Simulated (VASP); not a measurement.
# WSeS in VASP: single point with LDA

Aim: the single point of WSeS with LDA.

Everything below comes from runs of VASP 6.6.1. Logs are shortened: lines on timing, memory, paths and dates and some standing lists are left out, and cuts for length are marked.

### Step 1. The cell of the first run

The cell holds a slab with vacuum, 3 atoms: a = 3.170 Å, b = 3.170 Å, c = 21.200 Å, α = 90.00°, β = 90.00°, γ = 120.00°.

### Step 2. Single point, LDA

Input file INCAR:

```
SYSTEM = WSeS
PREC = Accurate ; ENCUT = 400
EDIFF = 1E-6 ; ISMEAR = 0
SIGMA = 0.04 ; LREAL = .False.
LASPH = .True. ; NELM = 120
ALGO = Normal ; ISIF = 2
LWAVE = .False. ; LCHARG = .False.
LDIPOL = .True. ; IDIPOL = 3
DIPOL = 0.5 0.5 0.424 ; NBANDS = 20
GGA_COMPAT = .False. ; NELMDL = -8
```

Input file KPOINTS:

```
Automatic mesh
0
Gamma
  12 12 1
  0 0 0
```

Input file POSCAR:

```
WSeS
1.0
    3.1696752300      0.0000000000      0.0000000000
   -1.5848376150      2.7450192710      0.0000000000
    0.0000000000      0.0000000000     21.2000000000
S W Se
1 1 1
Direct
    0.6666666667      0.3333333333      0.3491211649
    0.3333333333      0.6666666667      0.4214633998
    0.6666666667      0.3333333333      0.5019214424
```

Potentials or basis: VASP PAW LDA potentials, release 64 (S, W_sv, Se).

On the command line:

```bash
$ cat potpaw_LDA.64/S/POTCAR potpaw_LDA.64/W_sv/POTCAR potpaw_LDA.64/Se/POTCAR > POTCAR
$ mpirun -np 1 vasp_std > vasp.out
```

OUTCAR:

```text
SYSTEM = WSeS
   PREC = Accurate
   ENCUT = 400
   EDIFF = 1E-6
   ISMEAR = 0
   LREAL = .False.
   LASPH = .True.
   NELM = 120
   ISIF = 2
   NELMDL = -8

 ion  position               nearest neighbor table
   1  0.667  0.333  0.349-   2 2.39   2 2.39   2 2.39
   2  0.333  0.667  0.421-   1 2.39   1 2.39   1 2.39   3 2.50   3 2.50   3 2.50
   3  0.667  0.333  0.502-   2 2.50   2 2.50   2 2.50

  LATTYP: Found a hexagonal cell.
 ALAT       =     3.1696752300
 C/A-ratio  =     6.6883823930

  Lattice vectors:

 A1 = (   3.1696752300,   0.0000000000,   0.0000000000)
 A2 = (  -1.5848376150,   2.7450192710,   0.0000000000)
 A3 = (   0.0000000000,   0.0000000000,  21.2000000000)

Analysis of symmetry for initial positions (statically):
=====================================================================
 Subroutine PRICEL returns:
 Original cell was already a primitive cell.

 Routine SETGRP: Setting up the symmetry group for a
 hexagonal supercell.

 Subroutine GETGRP returns: Found  6 space group operations
 (whereof  6 operations were pure point group operations)
 out of a pool of 24 trial point group operations.

The static configuration has the point symmetry C_3v.

Analysis of symmetry for dynamics (positions and initial velocities):
=====================================================================
 Subroutine PRICEL returns:
 Original cell was already a primitive cell.

 Routine SETGRP: Setting up the symmetry group for a
 hexagonal supercell.

 Subroutine GETGRP returns: Found  6 space group operations
 (whereof  6 operations were pure point group operations)
 out of a pool of 24 trial point group operations.

The dynamic configuration has the point symmetry C_3v.

 Subroutine INISYM returns: Found  6 space group operations
 (whereof  6 operations are pure point group operations),
 and found     1 'primitive' translations

----------------------------------------------------------------------------------------

                                     Primitive cell

  volume of cell :     184.4574

  direct lattice vectors                    reciprocal lattice vectors
     3.169675230  0.000000000  0.000000000     0.315489736  0.182148084  0.000000000
    -1.584837615  2.745019271  0.000000000     0.000000000  0.364296167  0.000000000
     0.000000000  0.000000000 21.200000000     0.000000000  0.000000000  0.047169811

  length of vectors
[... 82 lines left out ...]
   IBRION =     -1    ionic relax: 0-MD 1-quasi-New 2-CG
   NFREE  =      0    steps in history (QN), initial steepest desc. (CG)
   ISIF   =      2    stress and relaxation
   ISYM   =      2    0-nonsym 1-usesym 2-fastsym
   POTIM  = 0.5000    time-step for ionic-motion
   TEBEG  =    0.0;   TEEND  =   0.0 temperature during run
   PSTRESS=    0.0 pullay stress
   NELECT =      26.0000    total number of electrons
   NUPDOWN=      -1.0000    fix difference up-down
   EMIN   =  10.00;   EMAX   =-10.00  energy-range for DOS
   EFERMI =   0.00;   METHOD = LEGACY
   ISMEAR =     0;   SIGMA  =   0.04  broadening in eV -4-tet -1-fermi 0-gaus
   EFERMI_NEDOS =   21; number of points for ismear=-14 and -15
   IALGO  =     38    algorithm
   IMIX   =      4    mixing-type and parameters
     AMIX     =   0.40;   BMIX     =  1.00
     AMIX_MAG =   1.60;   BMIX_MAG =  1.00
  volume/ion in A,a.u.               =      61.49       414.93
  Fermi-wavevector in a.u.,A,eV,Ry     =   0.851989  1.610026  9.876266  0.725885
  Thomas-Fermi vector in A             =   1.968207
   LORBIT       =      0    0 simple, 1 ext, 2 COOP (PROOUT), +10 PAW based schemes
   GGA     = CA    functional components
   LHFCALC =     F    Hartree Fock is set to
   AEXX    =    0.0000 exact exchange contribution
   IVDW    =     0    specifies the selected vdW correction
   LEPSILON=     F    determine dielectric tensor
   LRPA    =     F    only Hartree local field effects (RPA)
 non-spin polarized calculation
 Gauss-broadening in eV      SIGMA  =   0.04
  energy-cutoff  :      400.00
  volume of cell :      184.46
 maximum number of plane-waves:      3370
 NGX is ok and might be reduce to    24
   NGX = 11   NGY = 11   NGZ = 69

 number of electron      25.9999998 magnetization

 dipolmoment           0.000000      0.000000     -0.032711 electrons x Angstroem

 Free energy of the ion-electron system (eV)
  ---------------------------------------------------
  ext. energy  EPLUGINS =         0.00000000
  ---------------------------------------------------
  free energy    TOTEN  =       -25.10669889 eV

  energy without entropy =      -25.10669889  energy(sigma->0) =      -25.10669889

 E-fermi :  -1.6712     XC(G=0):  -3.8779

 val. band max:       -1.9888063394   @ k =   0.3333   0.3333   0.0000
 cond. band min:      -0.1854476447   @ k =   0.1667   0.1667   0.0000
 fundamental gap:      1.8033586947
 Fermi energy:        -1.6711950556

 k-point     1 :       0.0000    0.0000    0.0000
  band No.  band energies     occupation
      1     -75.4005      2.00000
      2     -39.9723      2.00000
      3     -39.7500      2.00000
      4     -39.7500      2.00000
      5     -17.0116      2.00000
      6     -15.3841      2.00000
[... 426 lines left out ...]
     19       5.0466      0.00000
     20       7.1400      0.00000

------------------------ aborting loop because EDIFF is reached ----------------------------------------

 vacuum level on the upper side and lower side of the slab       (xc-potential included)        -0.543         0.122

  FORCE on cell =-STRESS in cart. coord.  units (eV):
  Direction    XX          YY          ZZ          XY          YZ          ZX
  --------------------------------------------------------------------------------------
  -------------------------------------------------------------------------------------
  Total        0.6530835      0.6530835      0.1762468      0.0000000     -0.0000000      0.0000000
  in kB        5.6726144      5.6726144      1.5308615      0.0000000     -0.0000000      0.0000000
  external PRESSURE =       4.2920301 kB  Pullay stress =       0.0000000 kB

 VOLUME and BASIS-vectors are now :
 -----------------------------------------------------------------------------
  energy-cutoff  :      400.00
  volume of cell :      184.46
      direct lattice vectors                 reciprocal lattice vectors
     3.169675230  0.000000000  0.000000000     0.315489736  0.182148084  0.000000000
    -1.584837615  2.745019271  0.000000000     0.000000000  0.364296167  0.000000000
     0.000000000  0.000000000 21.200000000     0.000000000  0.000000000  0.047169811

 POSITION                                       TOTAL-FORCE (eV/Angst)
 -----------------------------------------------------------------------------------
      1.58484      0.91501      7.40137         0.000000     -0.000000     -0.035434
     -0.00000      1.83001      8.93502        -0.000000     -0.000000     -0.050216
      1.58484      0.91501     10.64073        -0.000000      0.000000      0.085650
 -----------------------------------------------------------------------------------
    total drift:                               -0.000000      0.000000      0.000101

  FREE ENERGIE OF THE ION-ELECTRON SYSTEM (eV)
  ---------------------------------------------------
  free  energy   TOTEN  =       -25.1066988906 eV

  energy  without entropy=      -25.1066988906  energy(sigma->0) =      -25.10669889

 vacuum level on the upper side and lower side of the slab         3.130         3.812
```

stdout:

```text
POSCAR found type information on POSCAR S W Se
 POSCAR found :  3 types and       3 ions
 scaLAPACK will be used
 LDA part: xc-table for (Slater(with rela. corr.)+CA(PZ))
 , standard interpolation
 POSCAR, INCAR and KPOINTS ok, starting setup
 FFT: planning ... GRIDC
 FFT: planning ... GRID_SOFT
 FFT: planning ... GRID
 WAVECAR not read
 entering main loop
```

Wall time 80 s (1 thread of Intel Xeon (Emerald Rapids), shared host); peak memory 0.24 GiB.

What came out:

```
Free energy            : -25.1067 eV
Largest force          : 0.086 eV/Å
Band gap on the k mesh : 1.80 eV (least direct gap 1.96 eV)
```

Forces in eV/Å, atoms in the order of the input:
```
S    0.000  0.000 -0.035
W    0.000  0.000 -0.050
Se   0.000  0.000  0.086
```

Levels at points of the mesh, in eV from the valence-band top:
| k point | band 9 | band 10 | band 11 | band 12 | band 13 | band 14 | band 15 | band 16 | band 17 | band 18 |
| --- | --- | --- | --- | --- | --- | --- | --- | --- | --- | --- |
| (0.00, 0.00, 0.00) | -2.66 | -2.38 | -1.16 | -1.16 | -0.24 | 3.15 | 3.15 | 3.45 | 3.45 | 4.66 |
| (0.50, 0.00, 0.00) | -4.36 | -3.23 | -2.21 | -0.92 | -0.82 | 2.93 | 3.15 | 3.99 | 4.84 | 5.05 |

Caveat: spin-orbit coupling is left out, which moves the levels of the heavy elements.
